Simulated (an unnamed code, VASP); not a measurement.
# AlGaAs2: VASP beside the unnamed code

File POSCAR:

```
AlGaAs2
1.0
    3.9972746340      0.0000000000      0.0000000000
    0.0000000000      3.9972746340      0.0000000000
    0.0000000000      0.0000000000     11.3060000000
Ga As Al
2 4 2
Direct
    0.0000000000      0.0000000000      0.0005178610
    0.5000000000      0.5000000000      0.2494821390
    0.5000000000      0.0000000000      0.1250000000
    0.0000000000      0.5000000000      0.3744880320
    0.5000000000      0.0000000000      0.6250000000
    0.0000000000      0.5000000000      0.8755119680
    0.0000000000      0.0000000000      0.4995237441
    0.5000000000      0.5000000000      0.7504762559
```

File INCAR.step1:

```
SYSTEM = AlGaAs2
  ALGO = Normal
  EDIFF = 1E-5
  ENCUT = 400
  GGA = PE
  GGA_COMPAT = .FALSE.
  ISIF = 2
  ISMEAR = 0
  LASPH = .TRUE.
  LCHARG = .FALSE.
  LREAL = .FALSE.
  LWAVE = .TRUE.
  NBANDS = 36
  NELM = 120
  PREC = Accurate
  SIGMA = 0.01
```

Contents of INCAR.step2:

```
SYSTEM = AlGaAs2
  ALGO = Normal
  EDIFF = 1E-6
  ENCUT = 400
  GGA = PE
  GGA_COMPAT = .FALSE.
  HFSCREEN = 0.2079
  ISIF = 2
  ISMEAR = 0
  ISTART = 1
  LASPH = .TRUE.
  LCHARG = .FALSE.
  LHFCALC = .TRUE.
  LREAL = .FALSE.
  LWAVE = .FALSE.
  NBANDS = 36
  NELM = 120
  PREC = Accurate
  PRECFOCK = Normal
  SIGMA = 0.01
```

File KPOINTS:

```
k-points
0
G
  4 4 1
  0 0 0
```

Input for the unnamed code:

```yaml
crystal:
  lattice:
    - [3.997274634, 0.0, 0.0]
    - [0.0, 3.997274634, 0.0]
    - [0.0, 0.0, 11.306]
  atoms:
    - { symbol: Ga, position: [0.0, 0.0, 0.000517861] }
    - { symbol: As, position: [0.5, 0.0, 0.125] }
    - { symbol: Ga, position: [0.5, 0.5, 0.249482139] }
    - { symbol: As, position: [0.0, 0.5, 0.374488032] }
    - { symbol: Al, position: [0.0, 0.0, 0.4995237441] }
    - { symbol: As, position: [0.5, 0.0, 0.625] }
    - { symbol: Al, position: [0.5, 0.5, 0.7504762559] }
    - { symbol: As, position: [0.0, 0.5, 0.875511968] }
scf:
  occupations: { method: fixed }
  n_extra_bands: 4
output: {}
kpoints:
  mp_grid: { grid: [4, 4, 1] }
hamiltonian:
  xc: hse06
checkpoint:
  read: start.run
  write: ck
  compress: false
  write_wavefunctions: false
  write_every: 100000
```

Alike in both runs: task single point; functional HSE06; k mesh 4 × 4 × 1; no spin polarisation.

```csv
,VASP,unnamed code
version,VASP 6.6.1,unnamed code
potentials or method,"VASP PAW PBE potentials, release 64 (Ga_d, As, Al)","scalar-relativistic, plane waves, PAW"
plane-wave cutoff (eV),400,420
occupations,"gaussian, width 0.01 eV",fixed
valence electrons in the cell,52,92
```

The unnamed code gave:

| Quantity | Value |
| --- | --- |
| gap on the k mesh at the Fermi level (eV) | 2.02 |
| least direct gap on the mesh (eV) | 2.02 |

Q: Which values does VASP return?

A: gap on the k mesh at the Fermi level (eV): 2.03; least direct gap on the mesh (eV): 2.03.

VASP's potentials hold 52 valence electrons a cell and the unnamed code's 92, so a difference there can come from the potentials and not from the codes.

The k mesh is coarse, so the values compare programs but aren't converged.

How long it took:

|  | VASP | unnamed code |
| --- | --- | --- |
| wall time | not given | 31 s |
| run on | 1 core | 4 threads |
| processor | AMD EPYC 7R13 (Zen 3) | AMD EPYC 7R43 (Zen 3) |
| launch command | `mpirun -np 1 vasp_std > vasp.out` | `dft run input.yaml --threads 4 --pin off --max-ram 11264MiB --backend cpu --events-out ev --progress --plain --runs-dir out` |

Each run was timed once on a shared host, so it is rough. A run may also have computed things that aren't shown. The unnamed code was a development build. These times show the scale of the cost.
